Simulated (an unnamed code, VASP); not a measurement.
Au: VASP beside the unnamed code

```
Au
1.0
     2.88358    0.00000    0.00000
    -1.44179    2.49725    0.00000
     0.00000    0.00000   52.05321
Au
7
Direct
  0.00000 0.00000 0.16601
  0.33333 0.66667 0.21420
  0.66667 0.33333 0.26138
  0.00000 0.00000 0.30859
  0.33333 0.66667 0.35581
  0.66667 0.33333 0.40299
  0.00000 0.00000 0.45117
```

Alike in both runs: functional PBE; k mesh 16 × 16 × 1; occupations gaussian, width 0.05 eV; no spin polarisation.

The unnamed code relaxed the structure, and its values are those at the end. VASP's run is a single point on that final structure, the one shown.

|  | VASP | unnamed code |
| --- | --- | --- |
| version | VASP 6.6.1 | unnamed code |
| potentials or method | VASP PAW PBE potentials, release 64 (Au) | scalar-relativistic, plane waves, PAW |
| plane-wave cutoff (eV) | 400 | 420 |
| valence electrons in the cell | 77 | 133 |

|  | VASP | unnamed code | unnamed code less VASP |
| --- | --- | --- | --- |
| gap on the k mesh at the Fermi level (eV) | none | none | - |
| rms of the force components (eV/Å) | 0.003 | 0.003 | -0.0003 |

A gap of «none» marks a metal or a gap that the smearing closes. With one functional, cell and mesh, what is left measures potentials, basis and numerics. VASP's potentials hold 77 valence electrons a cell and the unnamed code's 133, so a difference there can come from the potentials and not from the codes. The unnamed code's warnings: slab cell height set.

Neither program's run includes spin-orbit coupling.

Time and hardware:

- unnamed code: 64 s of wall time on 8 threads of an Arm Neoverse N1, started by `dft run input.yaml --threads 8 --pin off --max-ram 24576MiB --backend cpu --events-out ev --progress --plain --runs-dir out`.

Each run was timed once on a shared host, so it is rough. The unnamed code's time covers its whole relaxation, of 4 steps. The unnamed code was a development build.
